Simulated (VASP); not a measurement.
Set up this calculation in VASP 6.6.1, as the native input.

```yaml
Task: single point
Functional: r2SCAN
Potentials_or_basis: VASP PAW PBE potentials, release 64 (S, Zn)
Cutoff: 550 eV
k_mesh: 12 × 12 × 12
Occupations: gaussian, width 0.05 eV
Spin: no spin polarisation
Dipole_correction: no
Further_INCAR_settings: ALGO = Normal; EDIFF = 1e-06; NBANDS = 16
```

ZnS:

```xyz
2
Lattice="0.0000 2.3881 2.3881 2.3881 0.0000 2.3881 2.3881 2.3881 0.0000" Properties=species:S:1:pos:R:3 pbc="T T T"
S     0.0000    0.0000    0.0000
Zn    2.3881    2.3881    2.3881
```

The input as run:

POSCAR

```
ZnS
1.0
    0.0000000000      2.3881233494      2.3881233494
    2.3881233494      0.0000000000      2.3881233494
    2.3881233494      2.3881233494      0.0000000000
S Zn
1 1
Direct
    0.0000000000      0.0000000000      0.0000000000
    0.5000000000      0.5000000000      0.5000000000
```

INCAR.step1

```
PREC = Accurate
ENCUT = 550
ISMEAR = 0
SIGMA = 0.05
LREAL = F
LASPH = T
NELM = 120
NBANDS = 16
GGA = PE
ALGO = Normal
EDIFF = 1E-5
LWAVE = T
LCHARG = F
GGA_COMPAT = F
```

INCAR.step2

```
PREC = Accurate
ENCUT = 550
EDIFF = 1E-6
ISMEAR = 0
SIGMA = 0.05
LREAL = F
LASPH = T
NELM = 120
ALGO = Normal
ISIF = 2
LWAVE = F
LCHARG = T
METAGGA = R2SCAN
LMIXTAU = T
LELF = T
LVHAR = T
NBANDS = 16
ISTART = 1
GGA_COMPAT = F
```

KPOINTS

```
Automatic mesh
0
Gamma
  12 12 12
```

Potentials or basis: VASP PAW PBE potentials, release 64 (S, Zn).

Launch:

```bash
$ cat potpaw_PBE.64/S/POTCAR potpaw_PBE.64/Zn/POTCAR > POTCAR
$ cp INCAR.step1 INCAR
$ mpirun -np 1 vasp_std > vasp.out
$ cp INCAR.step2 INCAR
$ mpirun -np 1 vasp_std > vasp.out
```

Results of the run:

| Item | Value |
| --- | --- |
| Pressure | 25.2 GPa |
| Band gap on the k mesh | 0.08 eV (least direct gap 3.54 eV) |

Caveat: the cell stands under pressure; semilocal functionals underestimate gaps, and a narrow one can read as zero; the PAW data sets were made with another functional, which shifts forces and pressure a little.

Wall time 4.3 min on 1 thread of Intel Xeon 8259CL (shared host), peak memory 0.16 GiB.
